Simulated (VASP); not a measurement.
Wanted: the native input for a VASP 6.6.1 run.

| Property | Result |
| --- | --- |
| Task | single point |
| Functional | PBE |
| Dispersion | D3(BJ) |
| Potentials or basis | VASP PAW PBE potentials, release 64 (Mn_pv) |
| Cutoff | 520 eV |
| k mesh | 21 × 21 × 10 |
| Occupations | gaussian, width 0.1 eV |
| Spin | no spin polarisation |
| Dipole correction | no |
| Further INCAR settings | ALGO = Normal; EDIFF = 1e-06; NBANDS = 20 |

The structure of Mn lies in POSCAR:

```
Mn
1.0
    2.4643278101      0.0000000000      0.0000000000
   -1.2321639050      2.1341704869      0.0000000000
    0.0000000000      0.0000000000      3.9875879864
Mn
2
Direct
    0.6666666667      0.3333333333      0.7500000000
    0.3333333333      0.6666666667      0.2500000000
```

One way to write it, as run:

INCAR

```
SYSTEM = Mn
ALGO = Normal ; EDIFF = 1E-6
ENCUT = 520 ; GGA = PE
ISIF = 2 ; ISMEAR = 0
IVDW = 12 ; LASPH = .TRUE.
LCHARG = .TRUE. ; LELF = .TRUE.
LREAL = .FALSE. ; LVHAR = .TRUE.
LWAVE = .FALSE. ; NBANDS = 20
NELM = 80 ; PREC = Accurate
SIGMA = 0.1
```

KPOINTS

```
k-points
0
G
  21 21 10
  0 0 0
```

Potentials or basis: VASP PAW PBE potentials, release 64 (Mn_pv).

Command:

```bash
$ cat potpaw_PBE.64/Mn_pv/POTCAR > POTCAR
$ mpirun -np 1 vasp_std > vasp.out
```

It gave:

```
Pressure                   : -0.1 GPa
Band gap on the k mesh     : zero (band 13 reaches 11.89 eV, above the bottom of band 14 at 9.65 eV)
Dispersion energy per atom : -0.389 eV
```

Caveat: the run has no spin polarisation; pairwise dispersion overbinds metals, which lowers pressure and volume.

Run time: 73 s on 1 thread of Intel Xeon 6975P-C, with other jobs on the host, peak memory 0.21 GiB.
